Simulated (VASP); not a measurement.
Wanted: the native input for a VASP 6.6.1 run.

```
Task                   : single point
Functional             : PBE
Dispersion             : D3(BJ)
Potentials or basis    : VASP PAW PBE potentials, release 64 (In_d, Sb)
Cutoff                 : 400 eV
k mesh                 : 6 × 6 × 1
Occupations            : gaussian, width 0.05 eV
Spin                   : no spin polarisation
Dipole correction      : yes
Further INCAR settings : ALGO = Normal; EDIFF = 1e-06; NBANDS = 26; NELMDL = -8
```

The structure of InSb lies in POSCAR:

```
InSb
1.0
    4.6453223757      0.0000000000      0.0000000000
   -2.3226611879      4.0229671861      0.0000000000
    0.0000000000      0.0000000000     19.0491149520
In Sb
2 2
Direct
    0.3333333333      0.6666666667      0.2768925217
    0.3333333333      1.6666666667      0.5485354558
    0.6666666667      0.3333333333      0.2362314476
    0.6666666667      1.3333333333      0.5078743816
```

This cell differs from its parent crystal: layers slid over each other.

The input as run:

INCAR

```
SYSTEM = InSb
PREC = Accurate
ENCUT = 400
EDIFF = 1E-6
ISMEAR = 0
SIGMA = 0.05
LREAL = .False.
LASPH = .True.
NELM = 120
ALGO = Normal
ISIF = 2
LWAVE = .False.
LCHARG = .False.
LDIPOL = .True.
IDIPOL = 3
DIPOL = 0.5 0.5 0.392
GGA = PE
IVDW = 12
NBANDS = 26
GGA_COMPAT = .False.
NELMDL = -8
```

KPOINTS

```
regular mesh
0
Gamma
  6 6 1
  0 0 0
```

Potentials or basis: VASP PAW PBE potentials, release 64 (In_d, Sb).

Command:

```sh
$ cat potpaw_PBE.64/In_d/POTCAR potpaw_PBE.64/Sb/POTCAR > POTCAR
$ mpirun -np 1 vasp_std > vasp.out
```

It gave:

```json
{
  "Largest force": "0.097 eV/Å",
  "Band gap on the k mesh": "0.15 eV",
  "Dispersion energy per atom": "-0.179 eV"
}
```

Caveat: the cell differs from its parent crystal (layers slid over each other); semilocal functionals underestimate gaps, and a narrow one can read as zero; spin-orbit coupling is left out, which moves the levels of the heavy elements.

Run time: 96 s on 1 thread of Intel(R) Xeon(R) Processor (Emerald Rapids), with other jobs on the host, peak memory 0.34 GiB.
